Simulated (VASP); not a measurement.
Write the native input for VASP 6.6.1 that does the following.

```
Task                   : single point
Functional             : PBE
Potentials or basis    : VASP PAW PBE potentials, release 64 (Ba_sv, Ti_sv, O)
Cutoff                 : 520 eV
k mesh                 : 6 × 6 × 6
Occupations            : gaussian, width 0.05 eV
Spin                   : no spin polarisation
Dipole correction      : no
Further INCAR settings : ALGO = Normal; EDIFF = 1e-06; NBANDS = 28
```

The structure of BaTiO3 lies in POSCAR:

```
BaTiO3
1.0
    2.8010833923      1.5456294833      2.3563003940
   -2.9250579898      1.7603597851      2.3563003940
    0.1239745976     -3.3059892684      2.3563003940
Ba Ti O
1 1 3
Direct
    0.0049545205      0.0049545205      0.0049545205
    0.5191875227      0.5191875227      0.5191875227
    0.4883938465      0.4883938465      0.9777702638
    0.4883938465      0.9777702638      0.4883938465
    0.9777702638      0.4883938465      0.4883938465
```

This cell differs from its parent crystal: strain -0.0750 x Voigt [0, 0, 0, 0, 0, 1].

The input as run:

INCAR

```
ALGO = Normal ; EDIFF = 1E-6
ENCUT = 520 ; GGA = PE
ISIF = 2 ; ISMEAR = 0
LASPH = T ; LCHARG = F
LREAL = F ; LWAVE = F
NBANDS = 28 ; NELM = 80
PREC = Accurate ; SIGMA = 0.05
```

KPOINTS

```
k-points
0
Gamma
  6 6 6
```

Potentials or basis: VASP PAW PBE potentials, release 64 (Ba_sv, Ti_sv, O).

Run with:

```sh
$ cat potpaw_PBE.64/Ba_sv/POTCAR potpaw_PBE.64/Ti_sv/POTCAR potpaw_PBE.64/O/POTCAR > POTCAR
$ mpirun -np 1 vasp_std > vasp.out
```

It gave:

The pressure is 2.3 GPa, the largest force is 0.503 eV/Å and the band gap on the k mesh is 2.40 eV (least direct gap 2.85 eV).

Caveat: the cell differs from its parent crystal (strain -0.0750 x Voigt [0, 0, 0, 0, 0, 1]); spin-orbit coupling is left out, which moves the levels of the heavy elements.

Run time: 2.9 min on 1 thread of Oxide Virtual Turin-like Processor, with other jobs on the host, peak memory 0.29 GiB.
